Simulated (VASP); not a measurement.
# Cr (P6_3/mmc) in VASP: further runs

Runs on Cr. Level: PBEsol. Tasks: single point.

Program: VASP 6.6.1. These are calculated values, not measurements. Logs are shortened: lines on timing, memory, paths and dates and some standing lists are left out, and cuts for length are marked.

### 1 The cell of the first run

The structure is hexagonal, space group P6_3/mmc (No. 194). The conventional cell has a = 2.422 Å, b = 2.422 Å, c = 4.300 Å, α = 90.00°, β = 90.00°, γ = 120.00°. Within 3.2 Å of Cr (site symmetry -6m2) lie 12 Cr at 2.42 to 2.56 Å.

This isn't the form of Cr at room conditions, which is bcc.

### 2 Single point, PBEsol, collinear spin, ferromagnetic start (10.92 Å³/atom)

INCAR

```
SYSTEM = Cr
  PREC = Accurate
  ENCUT = 520
  EDIFF = 1E-7
  ISMEAR = -1
  SIGMA = 0.1
  LREAL = .False.
  LASPH = .True.
  NELM = 150
  ALGO = Normal
  ISIF = 2
  LWAVE = .False.
  LCHARG = .False.
  ISPIN = 2
  MAGMOM = 2 2
  LORBIT = 11
  LMAXMIX = 4
  GGA = PS
  NBANDS = 23
```

KPOINTS

```
Automatic mesh
0
Gamma
  19 19 10
  0 0 0
```

POSCAR

```
Cr
1.0
    2.4218107929      0.0000000000      0.0000000000
   -1.2109053964      2.0973496698      0.0000000000
    0.0000000000      0.0000000000      4.2999560648
Cr
2
Direct
    0.3333333333      0.6666666667      0.2500000000
    0.6666666667      0.3333333333      0.7500000000
```

Potentials or basis: VASP PAW PBE potentials, release 64 (Cr_pv).

The run is started by

```console
$ cat potpaw_PBE.64/Cr_pv/POTCAR > POTCAR
$ mpirun -np 1 vasp_std > vasp.out
```

OUTCAR:

```text
SYSTEM = Cr
   PREC = Accurate
   ENCUT = 520
   EDIFF = 1E-7
   ISMEAR = -1
   LREAL = .False.
   LASPH = .True.
   NELM = 150
   ISIF = 2
   ISPIN = 2
   LORBIT = 11
   GGA = PS

 ion  position               nearest neighbor table
   1  0.333  0.667  0.250-   2 2.56   2 2.56   2 2.56   2 2.56   2 2.56   2 2.56
   2  0.667  0.333  0.750-   1 2.56   1 2.56   1 2.56   1 2.56   1 2.56   1 2.56

  LATTYP: Found a hexagonal cell.
 ALAT       =     2.4218107929
 C/A-ratio  =     1.7755128012

  Lattice vectors:

 A1 = (   2.4218107929,   0.0000000000,   0.0000000000)
 A2 = (  -1.2109053964,   2.0973496698,   0.0000000000)
 A3 = (   0.0000000000,   0.0000000000,   4.2999560648)

Analysis of symmetry for initial positions (statically):
=====================================================================
 Subroutine PRICEL returns:
 Original cell was already a primitive cell.

 Routine SETGRP: Setting up the symmetry group for a
 hexagonal supercell.

 Subroutine GETGRP returns: Found 24 space group operations
 (whereof 12 operations were pure point group operations)
 out of a pool of 24 trial point group operations.

The static configuration has the point symmetry D_3d.
 The point group associated with its full space group is D_6h.

Analysis of symmetry for dynamics (positions and initial velocities):
=====================================================================
 Subroutine PRICEL returns:
 Original cell was already a primitive cell.

 Routine SETGRP: Setting up the symmetry group for a
 hexagonal supercell.

 Subroutine GETGRP returns: Found 24 space group operations
 (whereof 12 operations were pure point group operations)
 out of a pool of 24 trial point group operations.

The dynamic configuration has the point symmetry D_3d.
 The point group associated with its full space group is D_6h.

Analysis of structural, dynamic, and magnetic symmetry:
=====================================================================
 Subroutine PRICEL returns:
 Original cell was already a primitive cell.

 Routine SETGRP: Setting up the symmetry group for a
 hexagonal supercell.

 Subroutine GETGRP returns: Found 24 space group operations
 (whereof 12 operations were pure point group operations)
 out of a pool of 24 trial point group operations.

The overall configuration has the point symmetry D_3d.
 The point group associated with its full space group is D_6h.

 Subroutine INISYM returns: Found 24 space group operations
[... 117 lines left out ...]
     AMIX_MAG =   1.60;   BMIX_MAG =  1.00
  volume/ion in A,a.u.               =      10.92        73.70
  Fermi-wavevector in a.u.,A,eV,Ry     =   1.689352  3.192413 38.829818  2.853911
  Thomas-Fermi vector in A             =   2.771494
   LORBIT       =     11    0 simple, 1 ext, 2 COOP (PROOUT), +10 PAW based schemes
   GGA     = PS    functional components
   LHFCALC =     F    Hartree Fock is set to
   AEXX    =    0.0000 exact exchange contribution
   IVDW    =     0    specifies the selected vdW correction
   LEPSILON=     F    determine dielectric tensor
   LRPA    =     F    only Hartree local field effects (RPA)
 spin polarized calculation
  energy-cutoff  :      520.00
  volume of cell :       21.84
 maximum number of plane-waves:       605
 NGX is ok and might be reduce to    18
   NGX =  9   NGY =  9   NGZ = 15

 number of electron      24.0000004 magnetization      -0.0000777

 number of electron      24.0000004 magnetization       0.0000133

 Free energy of the ion-electron system (eV)
  ---------------------------------------------------
  ext. energy  EPLUGINS =         0.00000000
  ---------------------------------------------------
  free energy    TOTEN  =       -19.65004504 eV

  energy without entropy =      -19.55127491  energy(sigma->0) =      -19.60065997

 E-fermi :  11.4592     XC(G=0): -14.1439

 val. band max:       11.4591135355   @ k =   0.4211   0.1579   0.4000
 cond. band min:      11.4687519698   @ k =   0.2632   0.1579   0.2000
 fundamental gap:      0.0096384343
 Fermi energy:        11.4591565103

 spin component 1

 k-point     1 :       0.0000    0.0000    0.0000
  band No.  band energies     occupation
      1     -31.7453      1.00000
      2     -30.8278      1.00000
      3     -30.6806      1.00000
      4     -30.6806      1.00000
      5     -30.5929      1.00000
      6     -30.5929      1.00000
[... 613 lines left out ...]
     22      24.0923      0.00000
     23      27.8730      0.00000

 [... further k-points ...]

 spin component 2

 k-point     1 :       0.0000    0.0000    0.0000
  band No.  band energies     occupation
      1     -31.7453      1.00000
      2     -30.8277      1.00000
      3     -30.6806      1.00000
      4     -30.6806      1.00000
      5     -30.5929      1.00000
      6     -30.5929      1.00000
[... 613 lines left out ...]
     22      24.0923      0.00000
     23      27.8730      0.00000

 [... further k-points ...]

------------------------ aborting loop because EDIFF is reached ----------------------------------------

  FORCE on cell =-STRESS in cart. coord.  units (eV):
  Direction    XX          YY          ZZ          XY          YZ          ZX
  --------------------------------------------------------------------------------------
  -------------------------------------------------------------------------------------
  Total        1.9146950      1.9146950      1.9221568      0.0000000      0.0000000      0.0000000
  in kB      140.4543270    140.4543270    141.0016922      0.0000000      0.0000000      0.0000000
  external PRESSURE =     140.6367820 kB  Pullay stress =       0.0000000 kB

 VOLUME and BASIS-vectors are now :
 -----------------------------------------------------------------------------
  energy-cutoff  :      520.00
  volume of cell :       21.84
      direct lattice vectors                 reciprocal lattice vectors
     2.421810793  0.000000000  0.000000000     0.412914173  0.238396109  0.000000000
    -1.210905396  2.097349670  0.000000000     0.000000000  0.476792218  0.000000000
     0.000000000  0.000000000  4.299956065     0.000000000  0.000000000  0.232560516

 POSITION                                       TOTAL-FORCE (eV/Angst)
 -----------------------------------------------------------------------------------
     -0.00000      1.39823      1.07499        -0.000000      0.000000      0.000000
      1.21091      0.69912      3.22497         0.000000      0.000000      0.000000
 -----------------------------------------------------------------------------------
    total drift:                                0.000000     -0.000000      0.000000

  FREE ENERGIE OF THE ION-ELECTRON SYSTEM (eV)
  ---------------------------------------------------
  free  energy   TOTEN  =       -19.6500450353 eV

  energy  without entropy=      -19.5512749062  energy(sigma->0) =      -19.60065997

 total charge

# of ion       s       p       d       tot
------------------------------------------
    1        0.462   6.425   4.324  11.211
    2        0.462   6.425   4.324  11.211
--------------------------------------------------
tot          0.924  12.851   8.648  22.423

 magnetization (x)

# of ion       s       p       d       tot
------------------------------------------
    1       -0.000   0.000   0.000   0.000
    2       -0.000   0.000   0.000   0.000
--------------------------------------------------
tot         -0.000   0.000   0.000   0.000
```

It took 2.1 min on 1 thread of Oxide Virtual Turin-like, shared host; peak memory 0.23 GiB.

What came out:

```
Free energy                                           : -19.6500 eV
Pressure                                              : 14.1 GPa
Band gap on the k mesh                                : zero (filled and empty bands overlap)
Net moment                                            : 0.00 μB per cell
Valence electrons inside the program's atomic spheres : Cr 11.21
```

Levels at points of the mesh, in eV from the Fermi level:
Spin up:
| k point | band 9 | band 10 | band 11 | band 12 | band 13 | band 14 | band 15 | band 16 |
| --- | --- | --- | --- | --- | --- | --- | --- | --- |
| (0.00, 0.00, 0.00) | -1.30 | -0.43 | -0.43 | -0.05 | -0.03 | -0.03 | 1.14 | 1.14 |
| (0.00, 0.00, 0.50) | -1.73 | -1.73 | -0.40 | -0.40 | -0.40 | -0.40 | 2.00 | 2.00 |
Spin down:
```csv
k point,band 10,band 11,band 12,band 13,band 14,band 15
"(0.00, 0.00, 0.00)",-0.43,-0.43,-0.05,-0.03,-0.03,1.14
"(0.00, 0.00, 0.50)",-1.73,-0.40,-0.40,-0.40,-0.40,2.00
```

Caveat: the cell stands under pressure; an empty level that is flat over the whole mesh marks a ghost state of the potentials, not a band; the moments typed at the start vanished in this run; the PAW data sets were made with another functional, which shifts forces and pressure a little.

### 3 Single point, PBEsol, collinear spin, ferromagnetic start (10.92 Å³/atom)

INCAR

```
ALGO     = Normal         # electronic algorithm
EDIFF    = 1E-7           # SCF threshold, eV
ENCUT    = 520            # plane-wave cutoff, eV
GGA      = PS             # functional
ISIF     = 2              # what is computed and relaxed
ISMEAR   = -1             # smearing method
ISPIN    = 2              # spin polarisation
LASPH    = T              # aspherical terms in the spheres
LCHARG   = F              # write CHGCAR
LMAXMIX  = 4              # l up to which the mixer works
LORBIT   = 11             # projections on sites
LREAL    = F              # projectors in reciprocal space
LWAVE    = F              # write WAVECAR
MAGMOM   = 2 2            # initial moments
NBANDS   = 23             # bands
NELM     = 150            # most SCF steps
PREC     = Accurate       # precision mode
SIGMA    = 0.1            # smearing width, eV
```

KPOINTS

```
k-points
0
Gamma
  19 19 10
```

POSCAR is that of step 2.

Potentials or basis: VASP PAW PBE potentials, release 64 (Cr_pv).

The run is started by

```console
$ cat potpaw_PBE.64/Cr_pv/POTCAR > POTCAR
$ mpirun -np 1 vasp_std > vasp.out
```

Run time: 2 min. Hardware: 1 thread of Oxide Virtual Turin-like, shared host; peak memory 0.23 GiB.

It converged, with:

```
Free energy                                           : -19.6500 eV
Pressure                                              : 14.1 GPa
Band gap on the k mesh                                : zero (filled and empty bands overlap)
Net moment                                            : 0.00 μB per cell
Valence electrons inside the program's atomic spheres : Cr 11.21
```

Levels at points of the mesh, in eV from the Fermi level:
Spin up:
| k point | band 10 | band 11 | band 12 | band 13 | band 14 | band 15 |
| --- | --- | --- | --- | --- | --- | --- |
| (0.00, 0.00, 0.00) | -0.43 | -0.43 | -0.05 | -0.03 | -0.03 | 1.14 |
| (0.00, 0.00, 0.50) | -1.73 | -0.40 | -0.40 | -0.40 | -0.40 | 2.00 |
Spin down:
```tsv
k point	band 8	band 9	band 10	band 11	band 12	band 13	band 14	band 15	band 16	band 17
(0.00, 0.00, 0.00)	-4.38	-1.30	-0.43	-0.43	-0.05	-0.03	-0.03	1.14	1.14	2.45
(0.00, 0.00, 0.50)	-5.79	-1.73	-1.73	-0.40	-0.40	-0.40	-0.40	2.00	2.00	2.00
```

Caveat: the cell stands under pressure; an empty level that is flat over the whole mesh marks a ghost state of the potentials, not a band; the moments typed at the start vanished in this run; the PAW data sets were made with another functional, which shifts forces and pressure a little.

(Continued in part 2 of 2.)
